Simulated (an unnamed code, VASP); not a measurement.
## Two plane-wave programs on As

```xyz
2
Lattice="1.8797 1.0853 3.4858 -1.8797 1.0853 3.4858 0.0000 -2.1705 3.4858" Properties=species:S:1:pos:R:3 pbc="T T T"
As    0.0000    0.0000    2.3795
As    0.0000    0.0000    8.0779
```

Alike in both runs: task electric field gradients; functional PBE; k mesh 13 × 13 × 13; occupations fermi-dirac, width 0.05 eV; no spin polarisation.

```csv
,VASP,unnamed code
version,VASP 6.6.1,unnamed code
potentials or method,"VASP PAW PBE potentials, release 64 (As_d)","PAW with the unnamed code's default frozen-core files, scalar-relativistic"
plane-wave cutoff (eV),400,420
valence electrons in the cell,30,30
```

The unnamed code gave:

```
rms of the force components (eV/Å)                   : 0.131
size of Vzz on the site where it differs most (V/Å²) : 51.6
```

**Question.** What did VASP give for the same quantities?

**Answer.** rms of the force components (eV/Å): 0.138; size of Vzz on the site where it differs most (V/Å²): 49.2.

Atom by atom the forces differ by 0.007 eV/Å (rms over components). The functional is the same, so the differences come from potentials, cutoffs and numerics.

Time and hardware:

|  | VASP | unnamed code |
| --- | --- | --- |
| wall time | not given | 32 s |
| run on | 1 core | 1 thread |
| processor | AMD EPYC 9R45 (Zen 5) | not recorded |
| launch command | `mpirun -np 1 vasp_std > vasp.out` | `dft run input.yaml --threads 1 --pin off --max-ram 2048MiB --backend cpu --events-out ev --progress --plain --runs-dir out` |

Each run was timed once on a shared host, so it is rough. A time includes anything else that the run computed. The unnamed code was a development build.
